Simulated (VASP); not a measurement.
# Cd2O in VASP: single point with PBE

Aim: the single point of Cd2O with PBE.

All numbers are computed with VASP 6.6.1; they aren't measurements. Logs are shortened: lines on timing, memory, paths and dates and some standing lists are left out, and cuts for length are marked.

### 1 The cell of the first run

The typed cell holds 3 atoms: a = 4.113 Å, b = 4.113 Å, c = 6.534 Å, α = 90.00°, β = 90.00°, γ = 120.00°.

The cell was generated, and may not be a known phase.

### 2 Single point, PBE

INCAR reads:

```
SYSTEM = Cd2O
PREC     = Accurate       ! precision mode
ENCUT    = 600            ! plane-wave cutoff, eV
EDIFF    = 1E-6           ! SCF threshold, eV
ISMEAR   = 0              ! smearing method
SIGMA    = 0.2            ! smearing width, eV
LREAL    = .FALSE.        ! projectors in reciprocal space
LASPH    = .TRUE.         ! aspherical terms in the spheres
NELM     = 120            ! most SCF steps
ALGO     = Normal         ! electronic algorithm
ISIF     = 2              ! what is computed and relaxed
LWAVE    = .FALSE.        ! write WAVECAR
LCHARG   = .FALSE.        ! write CHGCAR
GGA      = PE             ! functional
NBANDS   = 22             ! bands
GGA_COMPAT= .FALSE.
```

KPOINTS reads:

```
regular mesh
0
G
  6 6 3
  0 0 0
```

POSCAR reads:

```
Cd2O
1.0
    4.1125612500     -0.0000000033      0.0000000000
   -2.0562806221      3.5615825188      0.0000000000
    0.0000000000      0.0000000000      6.5336513129
Cd O
2 1
Direct
    0.0000000000      0.0000000000      0.4672002255
    0.0000000000      0.0000000000      0.8666773246
    0.0000000000      0.0000000000      0.1668796400
```

Potentials or basis: VASP PAW PBE potentials, release 64 (Cd, O).

The run is started by

```bash
$ cat potpaw_PBE.64/Cd/POTCAR potpaw_PBE.64/O/POTCAR > POTCAR
$ mpirun -np 1 vasp_std > vasp.out
```

OUTCAR:

```text
SYSTEM = Cd2O
   PREC = Accurate
   ENCUT = 600
   EDIFF = 1E-6
   ISMEAR = 0
   LREAL = .FALSE.
   LASPH = .TRUE.
   NELM = 120
   ISIF = 2
   GGA = PE

 ion  position               nearest neighbor table
   1  0.000  0.000  0.467-   3 1.96   2 2.61
   2  0.000  0.000  0.867-   3 1.96   1 2.61
   3  0.000  0.000  0.167-   2 1.96   1 1.96

  LATTYP: Found a hexagonal cell.
 ALAT       =     4.1125612500
 C/A-ratio  =     1.5887061409

  Lattice vectors:

 A1 = (   4.1125612500,  -0.0000000033,   0.0000000000)
 A2 = (  -2.0562806221,   3.5615825188,   0.0000000000)
 A3 = (   0.0000000000,   0.0000000000,   6.5336513129)

Analysis of symmetry for initial positions (statically):
=====================================================================
 Subroutine PRICEL returns:
 Original cell was already a primitive cell.

 Routine SETGRP: Setting up the symmetry group for a
 hexagonal supercell.

 Subroutine GETGRP returns: Found 12 space group operations
 (whereof 12 operations were pure point group operations)
 out of a pool of 24 trial point group operations.

The static configuration has the point symmetry C_6v.

Analysis of symmetry for dynamics (positions and initial velocities):
=====================================================================
 Subroutine PRICEL returns:
 Original cell was already a primitive cell.

 Routine SETGRP: Setting up the symmetry group for a
 hexagonal supercell.

 Subroutine GETGRP returns: Found 12 space group operations
 (whereof 12 operations were pure point group operations)
 out of a pool of 24 trial point group operations.

The dynamic configuration has the point symmetry C_6v.

 Subroutine INISYM returns: Found 12 space group operations
 (whereof 12 operations are pure point group operations),
 and found     1 'primitive' translations

----------------------------------------------------------------------------------------

                                     Primitive cell

  volume of cell :      95.6999

  direct lattice vectors                    reciprocal lattice vectors
     4.112561250 -0.000000003  0.000000000     0.243157473  0.140387032  0.000000000
    -2.056280622  3.561582519  0.000000000     0.000000000  0.280774065  0.000000000
     0.000000000  0.000000000  6.533651313     0.000000000  0.000000000  0.153053775

  length of vectors
     4.112561250  4.112561250  6.533651313     0.280774065  0.280774065  0.153053775

  position of ions in fractional coordinates (direct lattice)
     0.000000000  0.000000000  0.467200226
     0.000000000  0.000000000  0.866677325
     0.000000000  0.000000000  0.166879640

  ion indices of the primitive-cell ions
   primitive index   ion index
                 1           1
                 2           2
                 3           3

----------------------------------------------------------------------------------------

 KPOINTS: regular mesh

Automatic generation of k-mesh.
 Grid dimensions read from file:
 generate k-points for:    6    6    3

 Generating k-lattice:

  Cartesian coordinates                     Fractional coordinates (reciprocal lattice)
     0.040526245  0.023397839  0.000000000     0.166666667  0.000000000  0.000000000
     0.000000000  0.046795677  0.000000000     0.000000000  0.166666667  0.000000000
     0.000000000  0.000000000  0.051017925     0.000000000  0.000000000  0.333333333

  Length of vectors
     0.046795677  0.046795677  0.051017925

  Shift w.r.t. Gamma in fractional coordinates (k-lattice)
     0.000000000  0.000000000  0.000000000

 Subroutine IBZKPT returns following result:
 ===========================================

 Found     14 irreducible k-points:

 Following reciprocal coordinates:
            Coordinates               Weight
  0.000000  0.000000  0.000000      1.000000
  0.166667 -0.000000  0.000000      6.000000
  0.333333  0.000000  0.000000      6.000000
  0.500000 -0.000000  0.000000      3.000000
  0.166667  0.166667  0.000000      6.000000
  0.333333  0.166667  0.000000     12.000000
  0.333333  0.333333  0.000000      2.000000
  0.000000  0.000000  0.333333      2.000000
  0.166667 -0.000000  0.333333     12.000000
  0.333333  0.000000  0.333333     12.000000
  0.500000 -0.000000  0.333333      6.000000
  0.166667  0.166667  0.333333     12.000000
  0.333333  0.166667  0.333333     24.000000
  0.333333  0.333333  0.333333      4.000000
   k-points           NKPTS =     14   k-points in BZ     NKDIM =     14   number of bands    NBANDS=     22
   number of dos      NEDOS =    301   number of ions     NIONS =      3
   total plane-waves  NPLWV =  69984
   dimension x,y,z NGX =    36 NGY =   36 NGZ =   54
   dimension x,y,z NGXF=    72 NGYF=   72 NGZF=  108
   ions per type =               2   1
   NGX,Y,Z   is equivalent  to a cutoff of  14.55, 14.55, 13.74 a.u.
   NGXF,Y,Z  is equivalent  to a cutoff of  29.11, 29.11, 27.48 a.u.
 SYSTEM =  Cd2O
   PREC   = accura    normal or accurate (medium, high low for compatibility)
   ISTART =      0    job   : 0-new  1-cont  2-samecut
   ICHARG =      2    charge: 1-file 2-atom 10-const
   ISPIN  =      1    spin polarized calculation?
   LNONCOLLINEAR =      F non collinear calculations
   LSORBIT =      F    spin-orbit coupling
   LASPH  =      T    aspherical Exc in radial PAW
   ENCUT  =  600.0 eV  44.10 Ry    6.64 a.u.   8.21  8.21 13.05*2*pi/ulx,y,z
   NELM   =    120;   NELMIN=  2; NELMDL= -5     # of ELM steps
   EDIFF  = 0.1E-05   stopping-criterion for ELM
   LREAL  =      F    real-space projection
   EDIFFG = 0.1E-04   stopping-criterion for IOM
   NSW    =      0    number of steps for IOM
   IBRION =     -1    ionic relax: 0-MD 1-quasi-New 2-CG
   NFREE  =      0    steps in history (QN), initial steepest desc. (CG)
   ISIF   =      2    stress and relaxation
   ISYM   =      2    0-nonsym 1-usesym 2-fastsym
   POTIM  = 0.5000    time-step for ionic-motion
   TEBEG  =    0.0;   TEEND  =   0.0 temperature during run
   PSTRESS=    0.0 pullay stress
   NELECT =      30.0000    total number of electrons
   NUPDOWN=      -1.0000    fix difference up-down
   EMIN   =  10.00;   EMAX   =-10.00  energy-range for DOS
   EFERMI =   0.00;   METHOD = LEGACY
   ISMEAR =     0;   SIGMA  =   0.20  broadening in eV -4-tet -1-fermi 0-gaus
   EFERMI_NEDOS =   21; number of points for ismear=-14 and -15
   IALGO  =     38    algorithm
   IMIX   =      4    mixing-type and parameters
     AMIX     =   0.40;   BMIX     =  1.00
     AMIX_MAG =   1.60;   BMIX_MAG =  1.00
  volume/ion in A,a.u.               =      31.90       215.27
  Fermi-wavevector in a.u.,A,eV,Ry     =   1.112102  2.101569 16.827303  1.236772
  Thomas-Fermi vector in A             =   2.248673
   LORBIT       =      0    0 simple, 1 ext, 2 COOP (PROOUT), +10 PAW based schemes
   GGA     = PE    functional components
   LHFCALC =     F    Hartree Fock is set to
   AEXX    =    0.0000 exact exchange contribution
   IVDW    =     0    specifies the selected vdW correction
   LEPSILON=     F    determine dielectric tensor
   LRPA    =     F    only Hartree local field effects (RPA)
 non-spin polarized calculation
 Gauss-broadening in eV      SIGMA  =   0.20
  energy-cutoff  :      600.00
  volume of cell :       95.70
 maximum number of plane-waves:      3216
 NGX is ok and might be reduce to    36

 number of electron      29.9999999 magnetization

 Free energy of the ion-electron system (eV)
  ---------------------------------------------------
  ext. energy  EPLUGINS =         0.00000000
  ---------------------------------------------------
  free energy    TOTEN  =        -6.80813955 eV

  energy without entropy =       -6.80813953  energy(sigma->0) =       -6.80813954

 E-fermi :  -1.0684     XC(G=0):  -7.5846

 val. band max:       -1.8072971520   @ k =   0.0000   0.0000   0.3333
 cond. band min:      -0.3372758741   @ k =   0.5000  -0.0000   0.3333
 fundamental gap:      1.4700212779
 Fermi energy:        -1.0684286145

 k-point     1 :       0.0000    0.0000    0.0000
  band No.  band energies     occupation
      1     -17.8227      2.00000
      2      -9.4411      2.00000
      3      -9.3886      2.00000
      4      -9.3886      2.00000
      5      -9.1923      2.00000
      6      -9.1580      2.00000
[... 14 lines left out ...]
     21       8.5248      0.00000
     22       8.7916      0.00000

 k-point     2 :       0.1667   -0.0000    0.0000
  band No.  band energies     occupation
      1     -17.8140      2.00000
      2      -9.4315      2.00000
      3      -9.4138      2.00000
      4      -9.3940      2.00000
      5      -9.1813      2.00000
      6      -9.1562      2.00000
[... 14 lines left out ...]
     21       7.6930      0.00000
     22       7.8866      0.00000

 k-point     3 :       0.3333    0.0000    0.0000
  band No.  band energies     occupation
      1     -17.7965      2.00000
      2      -9.4617      2.00000
      3      -9.4136      2.00000
      4      -9.4047      2.00000
      5      -9.1986      2.00000
      6      -9.1167      2.00000
[... 14 lines left out ...]
     21       6.7782      0.00000
     22       7.0072      0.00000

 k-point     4 :       0.5000   -0.0000    0.0000
  band No.  band energies     occupation
      1     -17.7877      2.00000
      2      -9.4847      2.00000
      3      -9.4099      2.00000
      4      -9.4054      2.00000
      5      -9.2102      2.00000
      6      -9.0955      2.00000
[... 14 lines left out ...]
     21       6.6623      0.00000
     22       6.9525      0.00000

 k-point     5 :       0.1667    0.1667    0.0000
  band No.  band energies     occupation
      1     -17.8009      2.00000
      2      -9.4453      2.00000
      3      -9.4175      2.00000
      4      -9.4071      2.00000
      5      -9.1657      2.00000
      6      -9.1547      2.00000
[... 167 lines left out ...]
 k-point    12 :       0.1667    0.1667    0.3333
  band No.  band energies     occupation
      1     -17.7703      2.00000
      2     -10.3068      2.00000
      3      -9.3534      2.00000
      4      -9.3193      2.00000
      5      -9.1617      2.00000
      6      -9.0956      2.00000
[... 14 lines left out ...]
     21       6.2753      0.00000
     22       9.0191      0.00000

 k-point    13 :       0.3333    0.1667    0.3333
  band No.  band energies     occupation
      1     -17.7571      2.00000
      2     -10.3022      2.00000
      3      -9.3784      2.00000
      4      -9.3342      2.00000
      5      -9.1593      2.00000
      6      -9.0672      2.00000
[... 14 lines left out ...]
     21       7.4412      0.00000
     22       8.7269      0.00000

 k-point    14 :       0.3333    0.3333    0.3333
  band No.  band energies     occupation
      1     -17.7527      2.00000
      2     -10.3006      2.00000
      3      -9.3635      2.00000
      4      -9.3635      2.00000
      5      -9.1074      2.00000
      6      -9.1074      2.00000
[... 14 lines left out ...]
     21       8.7397      0.00000
     22       8.7397      0.00000

------------------------ aborting loop because EDIFF is reached ----------------------------------------

  FORCE on cell =-STRESS in cart. coord.  units (eV):
  Direction    XX          YY          ZZ          XY          YZ          ZX
  --------------------------------------------------------------------------------------
  -------------------------------------------------------------------------------------
  Total        0.1923552      0.1923552      1.1773905      0.0000000      0.0000000      0.0000000
  in kB        3.2203501      3.2203501     19.7115034      0.0000000      0.0000000      0.0000000
  external PRESSURE =       8.7174012 kB  Pullay stress =       0.0000000 kB

 VOLUME and BASIS-vectors are now :
 -----------------------------------------------------------------------------
  energy-cutoff  :      600.00
  volume of cell :       95.70
      direct lattice vectors                 reciprocal lattice vectors
     4.112561250 -0.000000003  0.000000000     0.243157473  0.140387032  0.000000000
    -2.056280622  3.561582519  0.000000000     0.000000000  0.280774065  0.000000000
     0.000000000  0.000000000  6.533651313     0.000000000  0.000000000  0.153053775

 POSITION                                       TOTAL-FORCE (eV/Angst)
 -----------------------------------------------------------------------------------
      0.00000      0.00000      3.05252         0.000000     -0.000000      0.206300
      0.00000      0.00000      5.66257        -0.000000      0.000000     -0.219508
      0.00000      0.00000      1.09033         0.000000      0.000000      0.013208
 -----------------------------------------------------------------------------------
    total drift:                               -0.000000     -0.000000     -0.000171

  FREE ENERGIE OF THE ION-ELECTRON SYSTEM (eV)
  ---------------------------------------------------
  free  energy   TOTEN  =        -6.8081395533 eV

  energy  without entropy=       -6.8081395333  energy(sigma->0) =       -6.80813954
```

Wall time 32 s (1 thread of Intel Xeon 8481C, shared host); peak memory 0.25 GiB.

What came out:

* Free energy: -6.8081 eV
* Pressure: 0.9 GPa
* Largest force: 0.220 eV/Å
* Band gap on the k mesh: 1.47 eV (least direct gap 1.60 eV)

Forces in eV/Å, atoms in the order of the input:
```
Cd   0.000  0.000  0.206
Cd   0.000  0.000 -0.220
O    0.000  0.000  0.013
```
